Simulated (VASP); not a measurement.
# AlGa2P3 in VASP: notebook, part 2 of 2

VASP 6.6.1. The steps go on from the part before.

### 4 Single point, PBE

The input, INCAR:

```
  PREC = Accurate
  ENCUT = 520
  EDIFF = 1E-7
  ISMEAR = 0
  SIGMA = 0.1
  LREAL = False
  LASPH = True
  NELM = 60
  ALGO = Normal
  ISIF = 2
  LWAVE = False
  LCHARG = True
  GGA = PE
  LELF = True
  LVHAR = True
  NBANDS = 56
```

The input, KPOINTS:

```
Automatic mesh
0
Gamma
  6 6 1
```

The input, POSCAR:

```
AlGa2P3
1.0
    3.8847822030     -0.0005379656      0.0000846136
   -1.9428588481      3.3645218342      0.0000366049
    0.0004273274      0.0004633056     19.1827844786
Al Ga P
2 4 6
Direct
    0.6669004989      0.3333375551      0.8330320984
    0.3332492491      0.6669039408      0.3330291335
    0.6668156550      0.3335694304      0.1667963777
    0.6665675265      0.3329701377      0.5000167054
    0.3334674611      0.6669411946      0.0000157869
    0.3329760205      0.6662561212      0.6667982807
    0.6665468081      0.3336040472      0.2916561718
    0.6662678293      0.3329257234      0.6247537363
    0.6667626632      0.3336001728      0.9577442941
    0.3335484138      0.6669141681      0.1247535494
    0.3332921180      0.6663309779      0.4577426433
    0.3336057564      0.6666465309      0.7916612224
```

Potentials or basis: VASP PAW PBE potentials, release 64 (Al, Ga_d, P).

On the command line:

```
cat potpaw_PBE.64/Al/POTCAR potpaw_PBE.64/Ga_d/POTCAR potpaw_PBE.64/P/POTCAR > POTCAR
mpirun -np 1 vasp_std > vasp.out
```

OUTCAR:

```text
PREC = Accurate
   ENCUT = 520
   EDIFF = 1E-7
   ISMEAR = 0
   LREAL = False
   LASPH = True
   NELM = 60
   ISIF = 2
   GGA = PE

 ion  position               nearest neighbor table
   1  0.667  0.333  0.833-  12 2.38  12 2.38  12 2.38   9 2.39
   2  0.333  0.667  0.333-   7 2.38   7 2.38   7 2.38  11 2.39
   3  0.667  0.334  0.167-  10 2.38  10 2.38  10 2.38   7 2.40
   4  0.667  0.333  0.500-  11 2.38  11 2.38  11 2.39   8 2.39
   5  0.333  0.667  0.000-   9 2.38   9 2.38   9 2.39  10 2.39
   6  0.333  0.666  0.667-   8 2.38   8 2.38   8 2.38  12 2.40
   7  0.667  0.334  0.292-   2 2.38   2 2.38   2 2.38   3 2.40
   8  0.666  0.333  0.625-   6 2.38   6 2.38   6 2.38   4 2.39
   9  0.667  0.334  0.958-   5 2.38   5 2.38   5 2.39   1 2.39
  10  0.334  0.667  0.125-   3 2.38   3 2.38   3 2.38   5 2.39
  11  0.333  0.666  0.458-   4 2.38   4 2.38   4 2.39   2 2.39
  12  0.334  0.667  0.792-   1 2.38   1 2.38   1 2.38   6 2.40

  LATTYP: Found a base centered monoclinic cell.
 ALAT       =    38.9514345137
 B/A-ratio  =     0.0997339967
 C/A-ratio  =     0.4924795384
 COS(beta)  =    -0.9849673001

  Lattice vectors:

 A1 = (  -1.9423506823,  -3.3644471742, -19.1829056971)
 A2 = (   1.9424315207,  -3.3649851398, -19.1828210835)
 A3 = (   0.0004273274,   0.0004633056,  19.1827844786)

Analysis of symmetry for initial positions (statically):
=====================================================================
 Subroutine PRICEL returns:
 Original cell was already a primitive cell.

 Routine SETGRP: Setting up the symmetry group for a
 base centered monoclinic supercell.

 Subroutine GETGRP returns: Found  1 space group operations
 (whereof  1 operations were pure point group operations)
 out of a pool of  4 trial point group operations.

The static configuration has the point symmetry C_1 .

Analysis of symmetry for dynamics (positions and initial velocities):
=====================================================================
 Subroutine PRICEL returns:
 Original cell was already a primitive cell.

 Routine SETGRP: Setting up the symmetry group for a
 base centered monoclinic supercell.

 Subroutine GETGRP returns: Found  1 space group operations
 (whereof  1 operations were pure point group operations)
 out of a pool of  4 trial point group operations.

The dynamic configuration has the point symmetry C_1 .

 Subroutine INISYM returns: Found  1 space group operations
 (whereof  1 operations are pure point group operations),
 and found     1 'primitive' translations

----------------------------------------------------------------------------------------

                                     Primitive cell

  volume of cell :     250.7073

  direct lattice vectors                    reciprocal lattice vectors
     3.884782203 -0.000537966  0.000084614     0.257435275  0.148657202 -0.000009325
    -1.942858848  3.364521834  0.000036605     0.000041162  0.297242824 -0.000007180
     0.000427327  0.000463306 19.182784479    -0.000001136 -0.000001223  0.052130075

  length of vectors
     3.884782241  3.885190816 19.182784489     0.297274090  0.297242827  0.052130075

[... 77 lines left out ...]
   k-points           NKPTS =     20   k-points in BZ     NKDIM =     20   number of bands    NBANDS=     56
   number of dos      NEDOS =    301   number of ions     NIONS =     12
   total plane-waves  NPLWV = 129600
   dimension x,y,z NGX =    30 NGY =   30 NGZ =  144
   dimension x,y,z NGXF=    60 NGYF=   60 NGZF=  288
   ions per type =               2   4   6
   NGX,Y,Z   is equivalent  to a cutoff of  12.84, 12.84, 12.48 a.u.
   NGXF,Y,Z  is equivalent  to a cutoff of  25.68, 25.67, 24.96 a.u.
 SYSTEM =  unknown system
   PREC   = accura    normal or accurate (medium, high low for compatibility)
   ISTART =      0    job   : 0-new  1-cont  2-samecut
   ICHARG =      2    charge: 1-file 2-atom 10-const
   ISPIN  =      1    spin polarized calculation?
   LNONCOLLINEAR =      F non collinear calculations
   LSORBIT =      F    spin-orbit coupling
   LASPH  =      T    aspherical Exc in radial PAW
   ENCUT  =  520.0 eV  38.22 Ry    6.18 a.u.   7.22  7.22 35.67*2*pi/ulx,y,z
   NELM   =     60;   NELMIN=  2; NELMDL= -5     # of ELM steps
   EDIFF  = 0.1E-06   stopping-criterion for ELM
   LREAL  =      F    real-space projection
   EDIFFG = 0.1E-05   stopping-criterion for IOM
   NSW    =      0    number of steps for IOM
   IBRION =     -1    ionic relax: 0-MD 1-quasi-New 2-CG
   NFREE  =      0    steps in history (QN), initial steepest desc. (CG)
   ISIF   =      2    stress and relaxation
   ISYM   =      2    0-nonsym 1-usesym 2-fastsym
   POTIM  = 0.5000    time-step for ionic-motion
   TEBEG  =    0.0;   TEEND  =   0.0 temperature during run
   PSTRESS=    0.0 pullay stress
   NELECT =      88.0000    total number of electrons
   NUPDOWN=      -1.0000    fix difference up-down
   EMIN   =  10.00;   EMAX   =-10.00  energy-range for DOS
   EFERMI =   0.00;   METHOD = LEGACY
   ISMEAR =     0;   SIGMA  =   0.10  broadening in eV -4-tet -1-fermi 0-gaus
   EFERMI_NEDOS =   21; number of points for ismear=-14 and -15
   IALGO  =     38    algorithm
   IMIX   =      4    mixing-type and parameters
     AMIX     =   0.40;   BMIX     =  1.00
     AMIX_MAG =   1.60;   BMIX_MAG =  1.00
  volume/ion in A,a.u.               =      20.89       140.99
  Fermi-wavevector in a.u.,A,eV,Ry     =   1.154818  2.182289 18.144781  1.333604
  Thomas-Fermi vector in A             =   2.291451
   LORBIT       =      0    0 simple, 1 ext, 2 COOP (PROOUT), +10 PAW based schemes
   GGA     = PE    functional components
   LHFCALC =     F    Hartree Fock is set to
   AEXX    =    0.0000 exact exchange contribution
   IVDW    =     0    specifies the selected vdW correction
   LEPSILON=     F    determine dielectric tensor
   LRPA    =     F    only Hartree local field effects (RPA)
 non-spin polarized calculation
 Gauss-broadening in eV      SIGMA  =   0.10
  energy-cutoff  :      520.00
  volume of cell :      250.71
 maximum number of plane-waves:      6803
 NGX is ok and might be reduce to    30

 number of electron      88.0000026 magnetization

 Free energy of the ion-electron system (eV)
  ---------------------------------------------------
  ext. energy  EPLUGINS =         0.00000000
  ---------------------------------------------------
  free energy    TOTEN  =       -57.09702876 eV

  energy without entropy =      -57.09702876  energy(sigma->0) =      -57.09702876

 E-fermi :   4.9441     XC(G=0):  -9.4871

 val. band max:        4.4554040143   @ k =   0.0000   0.0000   0.0000
 cond. band min:       5.8700197322   @ k =  -0.0000   0.5000   0.0000
 fundamental gap:      1.4146157180
 Fermi energy:         4.9440520922

 k-point     1 :       0.0000    0.0000    0.0000
  band No.  band energies     occupation
      1     -10.0825      2.00000
      2     -10.0824      2.00000
      3     -10.0460      2.00000
      4     -10.0459      2.00000
      5     -10.0217      2.00000
      6     -10.0217      2.00000
[... 1169 lines left out ...]
     55       8.4294      0.00000
     56       9.0921      0.00000

------------------------ aborting loop because EDIFF is reached ----------------------------------------

  FORCE on cell =-STRESS in cart. coord.  units (eV):
  Direction    XX          YY          ZZ          XY          YZ          ZX
  --------------------------------------------------------------------------------------
  -------------------------------------------------------------------------------------
  Total       -0.0898812     -0.0885056     -0.1278137      0.0189654     -0.0030308     -0.0028037
  in kB       -0.5743974     -0.5656062     -0.8168103      0.1212011     -0.0193685     -0.0179177
  external PRESSURE =      -0.6522713 kB  Pullay stress =       0.0000000 kB

 VOLUME and BASIS-vectors are now :
 -----------------------------------------------------------------------------
  energy-cutoff  :      520.00
  volume of cell :      250.71
      direct lattice vectors                 reciprocal lattice vectors
     3.884782203 -0.000537966  0.000084614     0.257435275  0.148657202 -0.000009325
    -1.942858848  3.364521834  0.000036605     0.000041162  0.297242824 -0.000007180
     0.000427327  0.000463306 19.182784479    -0.000001136 -0.000001223  0.052130075

 POSITION                                       TOTAL-FORCE (eV/Angst)
 -----------------------------------------------------------------------------------
      1.94349      1.12155     15.97994        -0.000695     -0.000064     -0.009937
     -0.00096      2.24379      6.38848         0.000371     -0.000722     -0.009927
      1.94243      1.12202      3.19969        -0.000225     -0.000004     -0.004631
      1.94277      1.12016      9.59178        -0.000614      0.000571      0.005210
     -0.00032      2.24376      0.00036         0.000148     -0.000571      0.005588
     -0.00062      2.24176     12.79110         0.000668      0.000741     -0.004449
      1.94137      1.12219      5.59485         0.000791     -0.000665      0.001965
      1.94174      1.12007     11.98458         0.000684      0.000662      0.007919
      1.94250      1.12249     18.37227         0.000225     -0.000293     -0.000397
      0.00010      2.24373      2.39317        -0.000249     -0.000304      0.007661
      0.00038      2.24192      8.78083        -0.000431      0.000859     -0.000304
      0.00112      2.24313     15.18632        -0.000672     -0.000210      0.001302
 -----------------------------------------------------------------------------------
    total drift:                                0.000017      0.000059     -0.000934

  FREE ENERGIE OF THE ION-ELECTRON SYSTEM (eV)
  ---------------------------------------------------
  free  energy   TOTEN  =       -57.0970287611 eV

  energy  without entropy=      -57.0970287611  energy(sigma->0) =      -57.09702876
```

It took 8.8 min on 1 thread of AMD EPYC 7R13 (Zen 3), shared host; peak memory 0.45 GiB.

What came out:

```yaml
Free_energy: -57.0970 eV
Pressure: -0.1 GPa
Largest_force: 0.010 eV/Å
Band_gap_on_the_k_mesh: 1.41 eV (least direct gap 1.53 eV)
```

Forces on the atoms (eV/Å):
```
Al  -0.001  0.000 -0.010
Al   0.000 -0.001 -0.010
Ga   0.000  0.000 -0.005
Ga  -0.001  0.001  0.005
Ga   0.000 -0.001  0.006
Ga   0.001  0.001 -0.004
P    0.001 -0.001  0.002
P    0.001  0.001  0.008
P    0.000  0.000  0.000
P    0.000  0.000  0.008
P    0.000  0.001  0.000
P   -0.001  0.000  0.001
```

A k mesh can miss the band edges.
